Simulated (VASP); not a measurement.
Set up this calculation in VASP 6.6.1, as the native input.

```
Task                   : single point
Functional             : PBEsol
Potentials or basis    : VASP PAW PBE potentials, release 64 (Cr_pv)
Cutoff                 : 520 eV
k mesh                 : 20 × 20 × 20
Occupations            : gaussian, width 0.1 eV
Spin                   : no spin polarisation
Dipole correction      : no
Further INCAR settings : ALGO = Normal; EDIFF = 1e-06; NBANDS = 12
```

The structure of Cr lies in POSCAR:

```
Cr
1.0
   -1.4525059032      1.4525059032      1.4525059032
    1.4525059032     -1.4525059032      1.4525059032
    1.4525059032      1.4525059032     -1.4525059032
Cr
1
Direct
    0.0000000000      0.0000000000      0.0000000000
```

This cell differs from its parent crystal: volume scaled by 1.10.

One way to write it, as run:

INCAR

```
SYSTEM = Cr
  PREC = Accurate
  ENCUT = 520
  EDIFF = 1E-6
  ISMEAR = 0
  SIGMA = 0.1
  LREAL = .FALSE.
  LASPH = .TRUE.
  NELM = 60
  ALGO = Normal
  ISIF = 2
  LWAVE = .FALSE.
  LCHARG = .FALSE.
  GGA = PS
  NBANDS = 12
```

KPOINTS

```
Automatic mesh
0
G
  20 20 20
  0 0 0
```

Potentials or basis: VASP PAW PBE potentials, release 64 (Cr_pv).

Command:

```console
$ cat potpaw_PBE.64/Cr_pv/POTCAR > POTCAR
$ mpirun -np 1 vasp_std > vasp.out
```

Results of the run:

- Pressure: -22.4 GPa
- Band gap on the k mesh: zero (band 6 reaches 12.27 eV, above the bottom of band 7 at 9.16 eV)

Caveat: the PAW data sets were made with another functional, which shifts forces and pressure a little; the run has no spin polarisation.

Wall time 13 s on 1 thread of Intel(R) Xeon(R) 6975P-C (Granite Rapids) (shared host), peak memory 0.15 GiB.
